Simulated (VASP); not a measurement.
Set up this calculation in VASP 6.6.1, as the native input.

* Task: single point
* Functional: PBEsol
* Potentials or basis: VASP PAW PBE potentials, release 64 (Ba_sv)
* Cutoff: 500 eV
* k mesh: 4 × 4 × 6
* Occupations: methfessel-paxton, width 0.1 eV
* Spin: no spin polarisation
* Dipole correction: no
* Further INCAR settings: ALGO = Normal; EDIFF = 1e-06; NBANDS = 17

The structure of Ba lies in POSCAR:

```
Ba
1.0
    5.1435755588      0.0000002122      0.0000000000
   -2.5717879632      4.4544669941      0.0000000000
    0.0000000000      0.0000000000      3.0658230386
Ba
2
Direct
    0.3333333333      0.6666666667      0.5000000000
    0.6666666667      0.3333333333      0.5000000000
```

This isn't the form of Ba at room conditions, which is bcc.

These files were run (other wordings do the same):

INCAR

```
ALGO = Normal ; EDIFF = 1E-6
ENCUT = 500 ; GGA = PS
GGA_COMPAT = False ; ISIF = 2
ISMEAR = 1 ; LASPH = True
LCHARG = False ; LREAL = False
LWAVE = False ; NBANDS = 17
NELM = 120 ; PREC = Accurate
SIGMA = 0.1
```

KPOINTS

```
k-points
0
Gamma
  4 4 6
```

Potentials or basis: VASP PAW PBE potentials, release 64 (Ba_sv).

Launch:

```console
$ cat potpaw_PBE.64/Ba_sv/POTCAR > POTCAR
$ mpirun -np 1 vasp_std > vasp.out
```

It gave:

```
Pressure               : 13.0 GPa
Band gap on the k mesh : zero (bands 10 and 11 overlap by 1.22 eV)
```

Caveat: the cell stands under pressure; the PAW data sets were made with another functional, which shifts forces and pressure a little; spin-orbit coupling is left out, which moves the levels of the heavy elements.

It took 22 s on 1 thread of Intel(R) Xeon(R) Processor (Emerald Rapids) (shared host), peak memory 0.18 GiB.
